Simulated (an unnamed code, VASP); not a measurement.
# One calculation of TiSe2, two programs

INCAR

```
SYSTEM = TiSe2
PREC = Accurate ; ENCUT = 500
EDIFF = 1E-6 ; ISMEAR = -1
SIGMA = 0.05 ; LREAL = .False.
LASPH = .True. ; NELM = 120
ALGO = Normal ; ISIF = 2
LWAVE = .False. ; LCHARG = .False.
GGA = LIBXC ; LIBXC1 = GGA_X_B88
LIBXC2 = GGA_C_PBE ; NBANDS = 19
GGA_COMPAT = .False.
```

Contents of KPOINTS:

```
regular mesh
0
Gamma
  9 9 5
  0 0 0
```

File POSCAR:

```
TiSe2
1.0
    3.5825316519      0.0000000000      0.0000000000
   -1.7912658260      3.1025634204      0.0000000000
    0.0000000000      0.0000000000      6.0830090605
Se Ti
2 1
Direct
    0.6666666667      0.3333333333      0.7448000000
    0.3333333333      0.6666666667      0.2552000000
    0.0000000000      0.0000000000      0.0000000000
```

File input.yaml:

```yaml
crystal:
  lattice:
    - [3.5825316519, 0.0, 0.0]
    - [-1.791265826, 3.1025634204, 0.0]
    - [0.0, 0.0, 6.0830090605]
  atoms:
    - { symbol: Se, position: [0.6666666667, 0.3333333333, 0.7448] }
    - { symbol: Se, position: [0.3333333333, 0.6666666667, 0.2552] }
    - { symbol: Ti, position: [0.0, 0.0, 0.0] }
hamiltonian:
  xc: { exchange: b88, correlation: pbe }
  pseudopotentials: { kind: paw }
kpoints:
  mp_grid: { grid: [9, 9, 5] }
scf:
  occupations: { method: fermi_dirac, width: 0.05 }
output:
  forces: true
  stress: true
  eigenvalues: true
  write_density: true
  write_potential: true
  elf: true
  volumetric_format: npy
```

Alike in both runs: task single point; functional b88 exchange, pbe correlation; k mesh 9 × 9 × 5; occupations fermi-dirac, width 0.05 eV; no spin polarisation.

|  | VASP | unnamed code |
| --- | --- | --- |
| version | VASP 6.6.1 | unnamed code |
| potentials or method | VASP PAW PBE potentials, release 64 (Se, Ti_sv) | unnamed-code PAW |
| plane-wave cutoff (eV) | 500 | 420 |
| valence electrons in the cell | 24 | 44 |

The unnamed code gave:

| Item | Value |
| --- | --- |
| gap on the k mesh at the Fermi level (eV) | none |
| pressure (GPa) | -1.7 |
| traceless stress, the component that is largest in VASP (GPa) | 0.67 |
| rms of the force components (eV/Å) | 0.151 |

What did VASP give for the same quantities?

gap on the k mesh at the Fermi level (eV): none; pressure (GPa): -1.6; traceless stress, the component that is largest in VASP (GPa): 0.67; rms of the force components (eV/Å): 0.144.

VASP's potentials were made for PBE, not for b88 exchange, pbe correlation. Atom by atom the forces differ by 0.007 eV/Å (rms over components). A gap of «none» marks a metal or a gap that the smearing closes. The functional is the same, so the differences come from potentials, cutoffs and numerics. VASP's potentials hold 24 valence electrons a cell and the unnamed code's 44, so a difference there can come from the potentials and not from the codes.

Cost of the runs:

- unnamed code: 3.5 s of wall time on 2 threads of an Arm Neoverse V1, started by `dft run input.yaml --threads 2 --pin off --max-ram 5120MiB --backend cpu --events-out ev --progress --plain --runs-dir out`.

Each run was timed once on a host shared with other jobs, which can slow it. A run may also have computed things that aren't shown. The unnamed code was a development build. These times show the scale of the cost.
